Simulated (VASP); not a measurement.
# Si2C3 (P4/mmm) in VASP: further runs

Si2C3 is run at these levels: PBE; tasks: relaxation of cell and atoms.

Everything below comes from runs of VASP 6.6.1. Logs are shortened: lines on timing, memory, paths and dates and some standing lists are left out, and cuts for length are marked.

### Step 1. The cell of the first run

Symmetry: P4/mmm, No. 123, tetragonal system. Conventional cell: a = 4.580 Å, b = 4.580 Å, c = 3.803 Å, α = 90.00°, β = 90.00°, γ = 90.00°. Within 3.9 Å of Si (site symmetry 4/mmm) lie 12 C at 2.98 to 3.24 Å and 10 Si at 3.76 to 3.80 Å. Within 2.5 Å of Si (site symmetry 4/mmm) lie 6 C at 1.90 to 2.29 Å. C (site symmetry mmm) has 6 Si at 2.29 to 2.98 Å and 4 C at 2.98 Å within 3.0 Å. C (site symmetry 4/mmm) has 2 Si at 1.90 Å within 2.5 Å.

The cell was generated, and may not be a known phase.

### Step 2. Relaxation of cell and atoms, PBE

INCAR

```
SYSTEM = Si2C3
PREC = Accurate
ENCUT = 600
EDIFF = 1E-7
ISMEAR = 0
SIGMA = 0.2
LREAL = .FALSE.
LASPH = .TRUE.
NELM = 120
ALGO = Normal
ISIF = 3
LWAVE = .FALSE.
LCHARG = .FALSE.
GGA = PE
IBRION = 2
NSW = 36
EDIFFG = -0.08
GGA_COMPAT = .FALSE.
NELMIN = 4
```

KPOINTS

```
Automatic mesh
0
G
  4 4 4
  0 0 0
```

POSCAR

```
Si2C3
1.0
    4.5797670500      0.0000000000      0.0000000000
    0.0000000000      4.5797670500      0.0000000000
    0.0000000000      0.0000000000      3.8031102700
Si C
2 3
Direct
    0.0000000000      0.0000000000      0.0000000000
    0.5000000000      0.5000000000      0.5000000000
    0.5000000000      0.0000000000      0.5000000000
    0.0000000000      0.5000000000      0.5000000000
    0.5000000000      0.5000000000      0.0000000000
```

Potentials or basis: VASP PAW PBE potentials, release 64 (Si, C).

The run is started by

```console
> cat potpaw_PBE.64/Si/POTCAR potpaw_PBE.64/C/POTCAR > POTCAR
> mpirun -np 1 vasp_std > vasp.out
```

OUTCAR:

```text
SYSTEM = Si2C3
   PREC = Accurate
   ENCUT = 600
   EDIFF = 1E-7
   ISMEAR = 0
   LREAL = .FALSE.
   LASPH = .TRUE.
   NELM = 120
   ISIF = 3
   GGA = PE
   IBRION = 2
   NSW = 36
   EDIFFG = -0.08
   NELMIN = 4

 ion  position               nearest neighbor table
   1  0.000  0.000  0.000-
   2  0.500  0.500  0.500-   5 1.90   5 1.90   3 2.29   4 2.29   3 2.29   4 2.29
   3  0.500  0.000  0.500-   2 2.29   2 2.29
   4  0.000  0.500  0.500-   2 2.29   2 2.29
   5  0.500  0.500  0.000-   2 1.90   2 1.90

  LATTYP: Found a simple tetragonal cell.
 ALAT       =     4.5797670500
 C/A-ratio  =     0.8304156584

  Lattice vectors:

 A1 = (   4.5797670500,   0.0000000000,   0.0000000000)
 A2 = (   0.0000000000,   4.5797670500,   0.0000000000)
 A3 = (   0.0000000000,   0.0000000000,   3.8031102700)

Analysis of symmetry for initial positions (statically):
=====================================================================
 Subroutine PRICEL returns:
 Original cell was already a primitive cell.

 Routine SETGRP: Setting up the symmetry group for a
 simple tetragonal supercell.

 Subroutine GETGRP returns: Found 16 space group operations
 (whereof 16 operations were pure point group operations)
 out of a pool of 16 trial point group operations.

The static configuration has the point symmetry D_4h.

Analysis of symmetry for dynamics (positions and initial velocities):
=====================================================================
 Subroutine PRICEL returns:
 Original cell was already a primitive cell.

 Routine SETGRP: Setting up the symmetry group for a
 simple tetragonal supercell.

 Subroutine GETGRP returns: Found 16 space group operations
 (whereof 16 operations were pure point group operations)
 out of a pool of 16 trial point group operations.

The dynamic configuration has the point symmetry D_4h.

 Subroutine INISYM returns: Found 16 space group operations
 (whereof 16 operations are pure point group operations),
 and found     1 'primitive' translations

----------------------------------------------------------------------------------------

                                     Primitive cell

  volume of cell :      79.7674

  direct lattice vectors                    reciprocal lattice vectors
     4.579767050  0.000000000  0.000000000     0.218351717  0.000000000  0.000000000
     0.000000000  4.579767050  0.000000000     0.000000000  0.218351717  0.000000000
     0.000000000  0.000000000  3.803110270     0.000000000  0.000000000  0.262942678

  length of vectors
     4.579767050  4.579767050  3.803110270     0.218351717  0.218351717  0.262942678

  position of ions in fractional coordinates (direct lattice)
     0.000000000  0.000000000  0.000000000
     0.500000000  0.500000000  0.500000000
     0.500000000  0.000000000  0.500000000
     0.000000000  0.500000000  0.500000000
     0.500000000  0.500000000  0.000000000

  ion indices of the primitive-cell ions
   primitive index   ion index
                 1           1
                 2           2
                 3           3
                 4           4
                 5           5

----------------------------------------------------------------------------------------

 KPOINTS: Automatic mesh

Automatic generation of k-mesh.
 Grid dimensions read from file:
 generate k-points for:    4    4    4

 Generating k-lattice:

  Cartesian coordinates                     Fractional coordinates (reciprocal lattice)
     0.054587929  0.000000000  0.000000000     0.250000000  0.000000000  0.000000000
     0.000000000  0.054587929  0.000000000     0.000000000  0.250000000  0.000000000
     0.000000000  0.000000000  0.065735670     0.000000000  0.000000000  0.250000000

  Length of vectors
     0.054587929  0.054587929  0.065735670

  Shift w.r.t. Gamma in fractional coordinates (k-lattice)
     0.000000000  0.000000000  0.000000000

 Subroutine IBZKPT returns following result:
 ===========================================

 Found     18 irreducible k-points:

 Following reciprocal coordinates:
            Coordinates               Weight
  0.000000  0.000000  0.000000      1.000000
  0.250000  0.000000  0.000000      4.000000
  0.500000  0.000000  0.000000      2.000000
  0.250000  0.250000  0.000000      4.000000
  0.500000  0.250000  0.000000      4.000000
  0.500000  0.500000  0.000000      1.000000
[... 10 lines left out ...]
  0.500000  0.250000  0.500000      4.000000
  0.500000  0.500000  0.500000      1.000000
   k-points           NKPTS =     18   k-points in BZ     NKDIM =     18   number of bands    NBANDS=     14
   number of dos      NEDOS =    301   number of ions     NIONS =      5
   total plane-waves  NPLWV =  48000
   dimension x,y,z NGX =    40 NGY =   40 NGZ =   30
   dimension x,y,z NGXF=    80 NGYF=   80 NGZF=   60
   ions per type =               2   3
   NGX,Y,Z   is equivalent  to a cutoff of  14.52, 14.52, 13.11 a.u.
   NGXF,Y,Z  is equivalent  to a cutoff of  29.04, 29.04, 26.23 a.u.
 SYSTEM =  Si2C3
   PREC   = accura    normal or accurate (medium, high low for compatibility)
   ISTART =      0    job   : 0-new  1-cont  2-samecut
   ICHARG =      2    charge: 1-file 2-atom 10-const
   ISPIN  =      1    spin polarized calculation?
   LNONCOLLINEAR =      F non collinear calculations
   LSORBIT =      F    spin-orbit coupling
   LASPH  =      T    aspherical Exc in radial PAW
   ENCUT  =  600.0 eV  44.10 Ry    6.64 a.u.   9.15  9.15  7.60*2*pi/ulx,y,z
   NELM   =    120;   NELMIN=  4; NELMDL= -5     # of ELM steps
   EDIFF  = 0.1E-06   stopping-criterion for ELM
   LREAL  =      F    real-space projection
   EDIFFG = -.8E-01   stopping-criterion for IOM
   NSW    =     36    number of steps for IOM
   IBRION =      2    ionic relax: 0-MD 1-quasi-New 2-CG
   NFREE  =      1    steps in history (QN), initial steepest desc. (CG)
   ISIF   =      3    stress and relaxation
   ISYM   =      2    0-nonsym 1-usesym 2-fastsym
   POTIM  = 0.5000    time-step for ionic-motion
   TEBEG  =    0.0;   TEEND  =   0.0 temperature during run
   PSTRESS=    0.0 pullay stress
   NELECT =      20.0000    total number of electrons
   NUPDOWN=      -1.0000    fix difference up-down
   EMIN   =  10.00;   EMAX   =-10.00  energy-range for DOS
   EFERMI =   0.00;   METHOD = LEGACY
   ISMEAR =     0;   SIGMA  =   0.20  broadening in eV -4-tet -1-fermi 0-gaus
   EFERMI_NEDOS =   21; number of points for ismear=-14 and -15
   IALGO  =     38    algorithm
   IMIX   =      4    mixing-type and parameters
     AMIX     =   0.40;   BMIX     =  1.00
     AMIX_MAG =   1.60;   BMIX_MAG =  1.00
  volume/ion in A,a.u.               =      15.95       107.66
  Fermi-wavevector in a.u.,A,eV,Ry     =   1.032309  1.950781 14.499202  1.065661
  Thomas-Fermi vector in A             =   2.166500
   LORBIT       =      0    0 simple, 1 ext, 2 COOP (PROOUT), +10 PAW based schemes
   GGA     = PE    functional components
   LHFCALC =     F    Hartree Fock is set to
   AEXX    =    0.0000 exact exchange contribution
   IVDW    =     0    specifies the selected vdW correction
   LEPSILON=     F    determine dielectric tensor
   LRPA    =     F    only Hartree local field effects (RPA)
 conjugate gradient relaxation of ions
 non-spin polarized calculation
 Gauss-broadening in eV      SIGMA  =   0.20
  energy-cutoff  :      600.00
  volume of cell :       79.77
 maximum number of plane-waves:      2694
 NGX is ok and might be reduce to    40

--------------------------------------- Ionic step        1  -------------------------------------------

 number of electron      20.0000000 magnetization

 Free energy of the ion-electron system (eV)
  ---------------------------------------------------
  ext. energy  EPLUGINS =         0.00000000
  ---------------------------------------------------
  free energy    TOTEN  =       -24.70747584 eV

  energy without entropy =      -24.61004899  energy(sigma->0) =      -24.65876241

 E-fermi :   3.4925     XC(G=0):  -9.6753

 val. band max:        3.4908527949   @ k =   0.0000   0.0000   0.0000
 cond. band min:       3.5022879915   @ k =   0.5000   0.0000   0.5000
 fundamental gap:      0.0114351966
 Fermi energy:         3.4925066064

 k-point     1 :       0.0000    0.0000    0.0000
  band No.  band energies     occupation
      1      -9.4901      2.00000
      2      -4.9855      2.00000
      3      -4.7431      2.00000
      4      -1.6166      2.00000
      5      -1.3452      2.00000
      6      -1.2593      2.00000
      7      -1.2593      2.00000
      8       3.0651      1.99749
      9       3.0651      1.99749
     10       3.4909      1.00933
     11       4.4342      0.00000
     12       4.8411      0.00000
     13       4.8411      0.00000
     14       4.8500      0.00000

 k-point     2 :       0.2500    0.0000    0.0000
  band No.  band energies     occupation
      1      -9.2441      2.00000
      2      -5.8095      2.00000
      3      -4.7640      2.00000
      4      -1.9309      2.00000
      5      -1.2435      2.00000
      6      -1.0338      2.00000
      7       0.2035      2.00000
      8       2.3849      2.00000
      9       2.6953      2.00000
     10       3.3576      1.66005
     11       3.9600      0.00095
     12       4.2816      0.00000
     13       4.9075      0.00000
     14       6.4772      0.00000
[... 526 lines left out ...]
 POSITION                                       TOTAL-FORCE (eV/Angst)
 -----------------------------------------------------------------------------------
      3.79242     -0.00000      0.00000        -0.000000     -0.000000      0.000000
      1.89621      1.89621      1.85177         0.000000     -0.000000      0.000000
      1.89621     -0.00000      1.85177        -0.000000     -0.000000      0.000000
     -0.00000      1.89621      1.85177         0.000000      0.000000      0.000000
      1.89621      1.89621      0.00000         0.000000      0.000000      0.000000
 -----------------------------------------------------------------------------------
    total drift:                                0.000000     -0.000000     -0.000000

  FREE ENERGIE OF THE ION-ELECTRON SYSTEM (eV)
  ---------------------------------------------------
  free  energy   TOTEN  =       -28.0763968710 eV

  energy  without entropy=      -28.0197946197  energy(sigma->0) =      -28.04809575

--------------------------------------- Ionic step        8  -------------------------------------------

 number of electron      20.0000000 magnetization

 Free energy of the ion-electron system (eV)
  ---------------------------------------------------
  ext. energy  EPLUGINS =         0.00000000
  ---------------------------------------------------
  free energy    TOTEN  =       -28.08739470 eV

  energy without entropy =      -28.03337527  energy(sigma->0) =      -28.06038498

 E-fermi :   7.2685     XC(G=0): -11.4022

 val. band max:        7.2681051123   @ k =   0.5000   0.0000   0.2500
 cond. band min:       7.2741738396   @ k =   0.0000   0.0000   0.2500
 fundamental gap:      0.0060687273
 Fermi energy:         7.2685033624

 k-point     1 :       0.0000    0.0000    0.0000
  band No.  band energies     occupation
      1      -8.3397      2.00000
      2      -0.8228      2.00000
      3      -0.7851      2.00000
      4       0.8728      2.00000
      5       0.8728      2.00000
      6       0.9160      2.00000
      7       2.5173      2.00000
      8       7.5694      0.03338
      9       7.6026      0.01817
     10       7.6026      0.01817
     11       8.2372      0.00000
     12       8.2372      0.00000
     13       8.2507      0.00000
     14      14.3118      0.00000

 k-point     2 :       0.2500    0.0000    0.0000
  band No.  band energies     occupation
      1      -7.8362      2.00000
      2      -3.1758      2.00000
      3      -0.6494      2.00000
      4       1.2764      2.00000
      5       1.3117      2.00000
      6       1.6849      2.00000
      7       4.4278      2.00000
      8       6.3601      2.00000
      9       6.4283      2.00000
     10       6.9698      1.96535
     11       7.2979      0.83526
     12       8.1949      0.00000
     13       8.2562      0.00000
     14      12.5348      0.00000
[... 283 lines left out ...]
 VOLUME and BASIS-vectors are now :
 -----------------------------------------------------------------------------
  energy-cutoff  :      600.00
  volume of cell :       53.01
      direct lattice vectors                 reciprocal lattice vectors
     3.768645861  0.000000000 -0.000000000     0.265347299  0.000000000  0.000000000
    -0.000000000  3.768645861  0.000000000     0.000000000  0.265347299  0.000000000
    -0.000000000 -0.000000000  3.732176706     0.000000000 -0.000000000  0.267940154

 POSITION                                       TOTAL-FORCE (eV/Angst)
 -----------------------------------------------------------------------------------
     -0.00000      3.76865      0.00000        -0.000000     -0.000000      0.000000
      1.88432      1.88432      1.86609        -0.000000     -0.000000      0.000000
      1.88432      3.76865      1.86609        -0.000000     -0.000000      0.000000
     -0.00000      1.88432      1.86609         0.000000      0.000000      0.000000
      1.88432      1.88432      3.73218         0.000000      0.000000      0.000000
 -----------------------------------------------------------------------------------
    total drift:                                0.000000     -0.000000     -0.000000

  FREE ENERGIE OF THE ION-ELECTRON SYSTEM (eV)
  ---------------------------------------------------
  free  energy   TOTEN  =       -28.0873946962 eV

  energy  without entropy=      -28.0333752677  energy(sigma->0) =      -28.06038498

 reached required accuracy - stopping structural energy minimisation
```

Wall time 4.4 min (1 thread of Intel Xeon 8481C, shared host); peak memory 0.22 GiB.

What came out:

```
Free energy                           : -28.0874 eV
Relaxed volume                        : 10.60 Å³/atom
Relaxed cell                          : a = 3.769 Å, b = 3.769 Å, c = 3.732 Å, α = 90.00°, β = 90.00°, γ = 90.00°
Space group after relaxing (to 0.1 Å) : Pm-3m (No. 221)
Energy gained by relaxing             : 676.0 meV/atom
Ionic steps                           : 8
Pressure after relaxing               : -0.2 GPa
Band gap on the k mesh                : zero (bands 10 and 11 overlap by 0.75 eV)
```

Stress tensor (GPa, compression positive):
```
-0.88  0.00  0.00
 0.00 -0.88  0.00
 0.00  0.00  1.07
```

The path:
| step | energy change (eV) | largest force (eV/Å) | pressure (GPa) | volume (Å³) |
| --- | --- | --- | --- | --- |
| 1 | 0.0000 | 0.0000 | -23.64 | 79.77 |
| 2 | -2.7158 | 0.0000 | -1.39 | 55.55 |
| 3 | -2.7300 | 0.0000 | 1.76 | 54.38 |
| 4 | -3.2089 | 0.0000 | 14.76 | 48.96 |
| 5 | -3.2625 | 0.0000 | 9.64 | 50.22 |
| 6 | -3.3508 | 0.0000 | -4.74 | 54.64 |
| 7 | -3.3689 | 0.0000 | -0.91 | 53.27 |
| 8 | -3.3799 | 0.0000 | -0.23 | 53.01 |

Final structure:
```cif
data_structure
_symmetry_space_group_name_H-M 'P 1'
_symmetry_Int_Tables_number 1
_cell_length_a 3.7686
_cell_length_b 3.7686
_cell_length_c 3.7322
_cell_angle_alpha 90.000
_cell_angle_beta 90.000
_cell_angle_gamma 90.000
_cell_volume 53.01
loop_
_atom_site_label
_atom_site_type_symbol
_atom_site_fract_x
_atom_site_fract_y
_atom_site_fract_z
_atom_site_occupancy
Si1 Si 0.00000 0.00000 0.00000 1
Si2 Si 0.50000 0.50000 0.50000 1
C1 C 0.50000 0.00000 0.50000 1
C2 C 0.00000 0.50000 0.50000 1
C3 C 0.50000 0.50000 0.00000 1
```

Caveat: the k points lie up to 0.42 Å⁻¹ apart in the final cell, too coarse for converged energies and pressures of a metal; the volume moved by over 15 % at a fixed basis, so the end points are rough; semilocal functionals underestimate gaps, and a narrow one can read as zero.

### Step 3. Relaxation of cell and atoms, PBE

This run uses another cell than the first one, of 16.38 Å³/atom.

INCAR

```
SYSTEM = Si2C3
  ALGO = Normal
  EDIFF = 1E-7
  EDIFFG = -0.08
  ENCUT = 600
  GGA = PE
  GGA_COMPAT = .FALSE.
  IBRION = 2
  ISIF = 3
  ISMEAR = 0
  LASPH = .TRUE.
  LCHARG = .FALSE.
  LREAL = .FALSE.
  LWAVE = .FALSE.
  NELM = 120
  NELMIN = 4
  NSW = 36
  PREC = Accurate
  SIGMA = 0.2
```

KPOINTS

```
k-points
0
G
  4 4 4
  0 0 0
```

POSCAR

```
Si2C3
1.0
    4.1546140800      0.0000000000      0.0000000000
    0.0000000000      4.1546140800      0.0000000000
    0.0000000000      0.0000000000      4.7434664600
Si C
2 3
Direct
    0.0000000000      0.0000000000      0.0000000000
    0.0000000000      0.0000000000      0.5000000000
    0.5000000000      0.5000000000      0.0000000000
    0.5000000000      0.0000000000      0.0000000000
    0.0000000000      0.5000000000      0.0000000000
```

Potentials or basis: VASP PAW PBE potentials, release 64 (Si, C).

The run is started by

```console
> cat potpaw_PBE.64/Si/POTCAR potpaw_PBE.64/C/POTCAR > POTCAR
> mpirun -np 1 vasp_std > vasp.out
```

Wall time 1.7 min (1 thread of Intel Xeon (Emerald Rapids), shared host); peak memory 0.23 GiB.

Results (log left out):

```yaml
Free_energy: -28.1863 eV
Relaxed_volume: 13.37 Å³/atom
Relaxed_cell: a = 3.718 Å, b = 3.718 Å, c = 4.835 Å, α = 90.00°, β = 90.00°, γ = 90.00°
Space_group_after_relaxing_to_0.1_Å: P4/mmm (No. 123)
Energy_gained_by_relaxing: 372.5 meV/atom
Ionic_steps: 6
Pressure_after_relaxing: -0.7 GPa
Band_gap_on_the_k_mesh: zero (bands 10 and 11 overlap by 1.65 eV)
```

Stress tensor (GPa, compression positive):
```
-0.96  0.00  0.00
 0.00 -0.96  0.00
 0.00  0.00 -0.25
```

Step by step:
| step | energy change (eV) | largest force (eV/Å) | pressure (GPa) | volume (Å³) |
| --- | --- | --- | --- | --- |
| 1 | 0.0000 | 0.0000 | -18.96 | 81.88 |
| 2 | -1.5650 | 0.0000 | 15.47 | 60.52 |
| 3 | -1.8529 | 0.0000 | 1.08 | 65.35 |
| 4 | -1.8522 | 0.0000 | 0.35 | 65.66 |
| 5 | -1.8608 | 0.0000 | -0.23 | 66.28 |
| 6 | -1.8627 | 0.0000 | -0.72 | 66.83 |

Final structure:
```
Si C
1.0
     3.71772    0.00000    0.00000
     0.00000    3.71772    0.00000
     0.00000    0.00000    4.83508
Si C
2 3
Direct
  0.00000 0.00000 0.00000
  0.00000 0.00000 0.50000
  0.50000 0.50000 0.00000
  0.50000 0.00000 0.00000
  0.00000 0.50000 0.00000
```

Levels at points of the mesh, in eV from the Fermi level:
| k point | band 8 | band 9 | band 10 | band 11 | band 12 | band 13 |
| --- | --- | --- | --- | --- | --- | --- |
| (0.00, 0.00, 0.00) | -1.78 | -1.78 | 0.21 | 0.78 | 2.46 | 2.46 |
| (0.50, 0.00, 0.00) | -3.78 | -3.38 | -1.23 | 2.16 | 2.52 | 2.59 |
| (0.50, 0.50, 0.00) | -1.65 | -0.66 | -0.48 | -0.48 | 0.14 | 2.41 |
| (0.00, 0.00, 0.50) | -1.73 | -1.73 | -0.07 | 0.36 | 1.39 | 1.39 |
| (0.50, 0.00, 0.50) | -4.65 | -0.07 | 0.14 | 1.02 | 1.99 | 2.76 |
| (0.50, 0.50, 0.50) | -1.18 | 0.15 | 0.95 | 2.41 | 2.50 | 2.50 |

Caveat: the k points lie up to 0.42 Å⁻¹ apart in the final cell, too coarse for converged energies and pressures of a metal; the volume moved by over 15 % at a fixed basis, so the end points are rough.

The gap in the log of VASP goes by the Fermi energy; the results here count the filled bands.